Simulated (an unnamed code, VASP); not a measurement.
**Two plane-wave programs on C21O**

```
CELL_PARAMETERS angstrom
5.03042 0.00000 0.00000
0.00000 3.55705 0.00000
0.00000 0.00000 23.42514
ATOMIC_POSITIONS crystal
C 0.25000 0.00000 0.17076
C 0.75000 0.00000 0.17076
C 0.00000 0.25000 0.17076
C 0.50000 0.25000 0.17076
C 0.00000 0.50000 0.22444
C 0.50000 0.50000 0.22444
C 0.25000 0.75000 0.22444
C 0.75000 0.75000 0.22444
C 0.25000 0.00238 0.27799
C 0.75000 0.00238 0.27799
C 0.00000 0.24762 0.27799
C 0.50000 0.24762 0.27799
C 0.00000 0.50947 0.33316
C 0.50000 0.50947 0.33316
C 0.25000 0.74053 0.33316
C 0.75000 0.74053 0.33316
C 0.25000 0.02867 0.37887
C 0.75000 0.02867 0.37887
C 0.00000 0.22133 0.37887
C 0.50000 0.22133 0.37887
C 0.37500 0.27867 0.57311
O 0.37500 0.27867 0.52402
```

Alike in both runs: task single point; functional PBE; dispersion D3(BJ); k mesh 5 × 8 × 1; occupations gaussian, width 0.05 eV; no spin polarisation.

|  | VASP | unnamed code |
| --- | --- | --- |
| version | VASP 6.6.1 | unnamed code |
| potentials or method | VASP PAW PBE potentials, release 64 (C, O) | scalar-relativistic, plane waves, PAW |
| plane-wave cutoff (eV) | 520 | 420 |
| valence electrons in the cell | 90 | 90 |

|  | VASP | unnamed code | unnamed code less VASP |
| --- | --- | --- | --- |
| gap on the k mesh at the Fermi level (eV) | none | none | - |
| rms of the force components (eV/Å) | 1.138 | 1.166 | +0.0279 |

A gap of «none» marks a metal or a gap that the smearing closes.

Noted on VASP's run: the standard files for N, O and F lose accuracy on very short bonds.

How long it took:

- unnamed code: 73 s of wall time on 2 threads of an Arm Neoverse N1, started by `dft run input.yaml --threads 2 --pin off --max-ram 6144MiB --backend cpu --events-out ev --progress --plain --runs-dir out`.

Each time is that of a single run on a shared host, so it is rough. A time includes anything else that the run computed. The unnamed code was a development build.
